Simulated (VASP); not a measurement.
# Ca4Dy (Fm-3m) in VASP: relaxation of cell and atoms with PBE

Aim: the relaxation of cell and atoms of Ca4Dy with PBE.

All numbers are computed with VASP 6.6.1; they aren't measurements. Logs are shortened: lines on timing, memory, paths and dates and some standing lists are left out, and cuts for length are marked.

## Step 1: The cell of the first run

It takes space group Fm-3m (No. 225, cubic). The conventional cell has a = 10.401 Å, b = 10.401 Å, c = 10.401 Å, α = 90.00°, β = 90.00°, γ = 90.00°. Within 3.4 Å of Ca (site symmetry 4mm) lie 2 Dy at 2.57 to 2.63 Å. Ca (site symmetry -43m) has 12 Ca at 3.68 Å and 8 Dy at 4.50 Å within 4.8 Å. Dy (site symmetry m-3m) has 6 Ca at 2.63 Å within 3.5 Å. Within 3.4 Å of Dy (site symmetry m-3m) lie 6 Ca at 2.57 Å.

The cell was generated, and may not be a known phase.

## Step 2: Relaxation of cell and atoms, PBE

File INCAR:

```
  ALGO = Normal
  EDIFF = 1E-7
  EDIFFG = -0.08
  ENCUT = 500
  GGA = PE
  GGA_COMPAT = False
  IBRION = 2
  ISIF = 3
  ISMEAR = 0
  LASPH = True
  LCHARG = False
  LMAXMIX = 6
  LREAL = False
  LWAVE = False
  NELM = 200
  NELMIN = 4
  NSW = 36
  PREC = Accurate
  SIGMA = 0.2
```

File KPOINTS:

```
k-points
0
Gamma
  3 3 3
```

File POSCAR:

```
Ca4Dy
1.0
    0.0000000000      5.2004783400      5.2004783400
    5.2004783400      0.0000000000      5.2004783400
    5.2004783400      5.2004783400      0.0000000000
Ca Dy
8 2
Direct
    0.7468242500      0.2531757500      0.2531757500
    0.2531757500      0.7468242500      0.7468242500
    0.2531757500      0.7468242500      0.2531757500
    0.7468242500      0.2531757500      0.7468242500
    0.2531757500      0.2531757500      0.7468242500
    0.7468242500      0.7468242500      0.2531757500
    0.2500000000      0.2500000000      0.2500000000
    0.7500000000      0.7500000000      0.7500000000
    0.0000000000      0.0000000000      0.0000000000
    0.5000000000      0.5000000000      0.5000000000
```

Potentials or basis: VASP PAW PBE potentials, release 64 (Ca_sv, Dy_3), 4f in core.

The run is started by

```
> cat potpaw_PBE.64/Ca_sv/POTCAR potpaw_PBE.64/Dy_3/POTCAR > POTCAR
> mpirun -np 1 vasp_std > vasp.out
```

OUTCAR:

```text
EDIFF = 1E-7
   EDIFFG = -0.08
   ENCUT = 500
   GGA = PE
   IBRION = 2
   ISIF = 3
   ISMEAR = 0
   LASPH = True
   LREAL = False
   NELM = 200
   NELMIN = 4
   NSW = 36
   PREC = Accurate

 ion  position               nearest neighbor table
   1  0.747  0.253  0.253-  10 2.57   9 2.63
   2  0.253  0.747  0.747-  10 2.57   9 2.63
   3  0.253  0.747  0.253-  10 2.57   9 2.63
   4  0.747  0.253  0.747-  10 2.57   9 2.63
   5  0.253  0.253  0.747-  10 2.57   9 2.63
   6  0.747  0.747  0.253-  10 2.57   9 2.63
   7  0.250  0.250  0.250-
   8  0.750  0.750  0.750-
   9  0.000  0.000  0.000-   1 2.63   2 2.63   3 2.63   4 2.63   5 2.63   6 2.63
  10  0.500  0.500  0.500-   1 2.57   2 2.57   3 2.57   4 2.57   5 2.57   6 2.57

  LATTYP: Found a face centered cubic cell.
 ALAT       =    10.4009566800

  Lattice vectors:

 A1 = (   0.0000000000,   5.2004783400,   5.2004783400)
 A2 = (   5.2004783400,   0.0000000000,   5.2004783400)
 A3 = (   5.2004783400,   5.2004783400,   0.0000000000)

Analysis of symmetry for initial positions (statically):
=====================================================================
 Subroutine PRICEL returns:
 Original cell was already a primitive cell.

 Routine SETGRP: Setting up the symmetry group for a
 face centered cubic supercell.

 Subroutine GETGRP returns: Found 48 space group operations
 (whereof 48 operations were pure point group operations)
 out of a pool of 48 trial point group operations.

The static configuration has the point symmetry O_h .

Analysis of symmetry for dynamics (positions and initial velocities):
=====================================================================
 Subroutine PRICEL returns:
 Original cell was already a primitive cell.

 Routine SETGRP: Setting up the symmetry group for a
 face centered cubic supercell.

 Subroutine GETGRP returns: Found 48 space group operations
 (whereof 48 operations were pure point group operations)
 out of a pool of 48 trial point group operations.

The dynamic configuration has the point symmetry O_h .

 Subroutine INISYM returns: Found 48 space group operations
 (whereof 48 operations are pure point group operations),
 and found     1 'primitive' translations

----------------------------------------------------------------------------------------

                                     Primitive cell

  volume of cell :     281.2936

  direct lattice vectors                    reciprocal lattice vectors
     0.000000000  5.200478340  5.200478340    -0.096145002  0.096145002  0.096145002
     5.200478340  0.000000000  5.200478340     0.096145002 -0.096145002  0.096145002
     5.200478340  5.200478340  0.000000000     0.096145002  0.096145002 -0.096145002

  length of vectors
     7.354586999  7.354586999  7.354586999     0.166528028  0.166528028  0.166528028

  position of ions in fractional coordinates (direct lattice)
     0.746824250  0.253175750  0.253175750
     0.253175750  0.746824250  0.746824250
     0.253175750  0.746824250  0.253175750
     0.746824250  0.253175750  0.746824250
     0.253175750  0.253175750  0.746824250
     0.746824250  0.746824250  0.253175750
     0.250000000  0.250000000  0.250000000
     0.750000000  0.750000000  0.750000000
     0.000000000  0.000000000  0.000000000
     0.500000000  0.500000000  0.500000000

  ion indices of the primitive-cell ions
   primitive index   ion index
                 1           1
                 2           2
                 3           3
                 4           4
                 5           5
                 6           6
                 7           7
                 8           8
                 9           9
                10          10

----------------------------------------------------------------------------------------

 KPOINTS: k-points

Automatic generation of k-mesh.
 Grid dimensions read from file:
 generate k-points for:    3    3    3

 Generating k-lattice:

  Cartesian coordinates                     Fractional coordinates (reciprocal lattice)
    -0.032048334  0.032048334  0.032048334     0.333333333  0.000000000  0.000000000
     0.032048334 -0.032048334  0.032048334     0.000000000  0.333333333  0.000000000
     0.032048334  0.032048334 -0.032048334     0.000000000  0.000000000  0.333333333

  Length of vectors
     0.055509343  0.055509343  0.055509343

  Shift w.r.t. Gamma in fractional coordinates (k-lattice)
     0.000000000  0.000000000  0.000000000

 Subroutine IBZKPT returns following result:
 ===========================================

 Found      4 irreducible k-points:

 Following reciprocal coordinates:
            Coordinates               Weight
  0.000000  0.000000  0.000000      1.000000
  0.333333  0.000000  0.000000      8.000000
  0.333333  0.333333  0.000000      6.000000
 -0.333333  0.333333  0.000000     12.000000
   k-points           NKPTS =      4   k-points in BZ     NKDIM =      4   number of bands    NBANDS=     58
   number of dos      NEDOS =    301   number of ions     NIONS =     10
   total plane-waves  NPLWV = 157464
   dimension x,y,z NGX =    54 NGY =   54 NGZ =   54
   dimension x,y,z NGXF=   108 NGYF=  108 NGZF=  108
   ions per type =               8   2
   NGX,Y,Z   is equivalent  to a cutoff of  12.21, 12.21, 12.21 a.u.
   NGXF,Y,Z  is equivalent  to a cutoff of  24.41, 24.41, 24.41 a.u.
 SYSTEM =  unknown system
   PREC   = accura    normal or accurate (medium, high low for compatibility)
   ISTART =      0    job   : 0-new  1-cont  2-samecut
   ICHARG =      2    charge: 1-file 2-atom 10-const
   ISPIN  =      1    spin polarized calculation?
   LNONCOLLINEAR =      F non collinear calculations
   LSORBIT =      F    spin-orbit coupling
   LASPH  =      T    aspherical Exc in radial PAW
   ENCUT  =  500.0 eV  36.75 Ry    6.06 a.u.  13.41 13.41 13.41*2*pi/ulx,y,z
   NELM   =    200;   NELMIN=  4; NELMDL= -5     # of ELM steps
   EDIFF  = 0.1E-06   stopping-criterion for ELM
   LREAL  =      F    real-space projection
   EDIFFG = -.8E-01   stopping-criterion for IOM
   NSW    =     36    number of steps for IOM
   IBRION =      2    ionic relax: 0-MD 1-quasi-New 2-CG
   NFREE  =      1    steps in history (QN), initial steepest desc. (CG)
   ISIF   =      3    stress and relaxation
   ISYM   =      2    0-nonsym 1-usesym 2-fastsym
   POTIM  = 0.5000    time-step for ionic-motion
   TEBEG  =    0.0;   TEEND  =   0.0 temperature during run
   PSTRESS=    0.0 pullay stress
   NELECT =      98.0000    total number of electrons
   NUPDOWN=      -1.0000    fix difference up-down
   EMIN   =  10.00;   EMAX   =-10.00  energy-range for DOS
   EFERMI =   0.00;   METHOD = LEGACY
   ISMEAR =     0;   SIGMA  =   0.20  broadening in eV -4-tet -1-fermi 0-gaus
   EFERMI_NEDOS =   21; number of points for ismear=-14 and -15
   IALGO  =     38    algorithm
   IMIX   =      4    mixing-type and parameters
     AMIX     =   0.40;   BMIX     =  1.00
     AMIX_MAG =   1.60;   BMIX_MAG =  1.00
  volume/ion in A,a.u.               =      28.13       189.83
  Fermi-wavevector in a.u.,A,eV,Ry     =   1.151941  2.176853 18.054496  1.326968
  Thomas-Fermi vector in A             =   2.288595
   LORBIT       =      0    0 simple, 1 ext, 2 COOP (PROOUT), +10 PAW based schemes
   GGA     = PE    functional components
   LHFCALC =     F    Hartree Fock is set to
   AEXX    =    0.0000 exact exchange contribution
   IVDW    =     0    specifies the selected vdW correction
   LEPSILON=     F    determine dielectric tensor
   LRPA    =     F    only Hartree local field effects (RPA)
 conjugate gradient relaxation of ions
 non-spin polarized calculation
 Gauss-broadening in eV      SIGMA  =   0.20
  energy-cutoff  :      500.00
  volume of cell :      281.29
 maximum number of plane-waves:      7150
 NGX is ok and might be reduce to    54

--------------------------------------- Ionic step        1  -------------------------------------------

 number of electron      98.0000002 magnetization

 Free energy of the ion-electron system (eV)
  ---------------------------------------------------
  ext. energy  EPLUGINS =         0.00000000
  ---------------------------------------------------
  free energy    TOTEN  =       -13.35970728 eV

  energy without entropy =      -13.17610083  energy(sigma->0) =      -13.26790405

 E-fermi :   3.0471     XC(G=0):  -9.2007

 val. band max:        3.0015100595   @ k =   0.3333   0.0000   0.0000
 cond. band min:       3.1235762568   @ k =   0.3333   0.3333   0.0000
 fundamental gap:      0.1220661973
 Fermi energy:         3.0470722493

 k-point     1 :       0.0000    0.0000    0.0000
  band No.  band energies     occupation
      1     -38.2494      2.00000
      2     -38.2488      2.00000
      3     -37.3457      2.00000
      4     -37.3457      2.00000
      5     -37.3457      2.00000
      6     -37.3448      2.00000
[... 406 lines left out ...]
  energy  without entropy=      -17.0635012718  energy(sigma->0) =      -17.32650439

--------------------------------------- Ionic step        5  -------------------------------------------

 number of electron      97.9999990 magnetization

 Free energy of the ion-electron system (eV)
  ---------------------------------------------------
  ext. energy  EPLUGINS =         0.00000000
  ---------------------------------------------------
  free energy    TOTEN  =       -17.87049414 eV

  energy without entropy =      -17.37484582  energy(sigma->0) =      -17.62266998

 E-fermi :   1.1804     XC(G=0):  -7.5169

 val. band max:        1.1654728293   @ k =   0.3333   0.0000   0.0000
 cond. band min:       1.3387084788   @ k =   0.3333   0.0000   0.0000
 fundamental gap:      0.1732356495
 Fermi energy:         1.1804419415

 k-point     1 :       0.0000    0.0000    0.0000
  band No.  band energies     occupation
      1     -41.4855      2.00000
      2     -41.4855      2.00000
      3     -40.2825      2.00000
      4     -40.2811      2.00000
      5     -40.2811      2.00000
      6     -40.2811      2.00000
[... 270 lines left out ...]
  FREE ENERGIE OF THE ION-ELECTRON SYSTEM (eV)
  ---------------------------------------------------
  free  energy   TOTEN  =       -17.8704941415 eV

  energy  without entropy=      -17.3748458158  energy(sigma->0) =      -17.62266998

 reached required accuracy - stopping structural energy minimisation
```

Wall time 6.9 min (1 thread of AMD EPYC 9R45 (Zen 5), shared host); peak memory 0.41 GiB.

What came out:

* Free energy: -17.8705 eV
* Relaxed volume: 45.85 Å³/atom
* Relaxed cell: a = 8.656 Å, b = 8.656 Å, c = 8.656 Å, α = 60.00°, β = 60.00°, γ = 60.00°
* Space group after relaxing (to 0.1 Å): Pm-3m (No. 221)
* Energy gained by relaxing: 451.1 meV/atom
* Ionic steps: 5
* Pressure after relaxing: -0.1 GPa
* Largest force after relaxing: 0.007 eV/Å
* Band gap on the k mesh: zero (bands 49 and 50 overlap by 0.25 eV)

Forces on the atoms (eV/Å):
```
Ca  -0.007  0.000  0.000
Ca   0.007  0.000  0.000
Ca   0.000 -0.007  0.000
Ca   0.000  0.007  0.000
Ca   0.000  0.000 -0.007
Ca   0.000  0.000  0.007
Ca   0.000  0.000  0.000
Ca   0.000  0.000  0.000
Dy   0.000  0.000  0.000
Dy   0.000  0.000  0.000
```

The path:
```
step  energy change (eV)  largest force (eV/Å)  pressure (GPa)  volume (Å³)
   1              0.0000                0.3950           12.50       281.29
   2             -3.9715                0.0624            2.60       380.43
   3             -4.4332                0.0281            0.85       424.58
   4             -4.2298                0.0162           -1.22       522.87
   5             -4.5108                0.0070           -0.07       458.54
```

Final structure:
```xyz
10
Lattice="0.0000 6.1204 6.1204 6.1204 0.0000 6.1204 6.1204 6.1204 0.0000" Properties=species:S:1:pos:R:3 pbc="T T T"
Ca    3.0626    6.1204    6.1204
Ca    9.1783    6.1204    6.1204
Ca    6.1204    3.0626    6.1204
Ca    6.1204    9.1783    6.1204
Ca    6.1204    6.1204    3.0626
Ca    6.1204    6.1204    9.1783
Ca    3.0602    3.0602    3.0602
Ca    9.1807    9.1807    9.1807
Dy    0.0000    0.0000    0.0000
Dy    6.1204    6.1204    6.1204
```

Caveat: the volume moved by over 15 % at a fixed basis, so the end points are rough; spin-orbit coupling is left out, which moves the levels of the heavy elements; the 4f electrons are frozen in the core, so they carry no moment and show no levels. Spin polarisation is off, so any magnetic state and its effect on volume and gap are missing.

The gap in the log of VASP goes by the Fermi energy; the results here count the filled bands.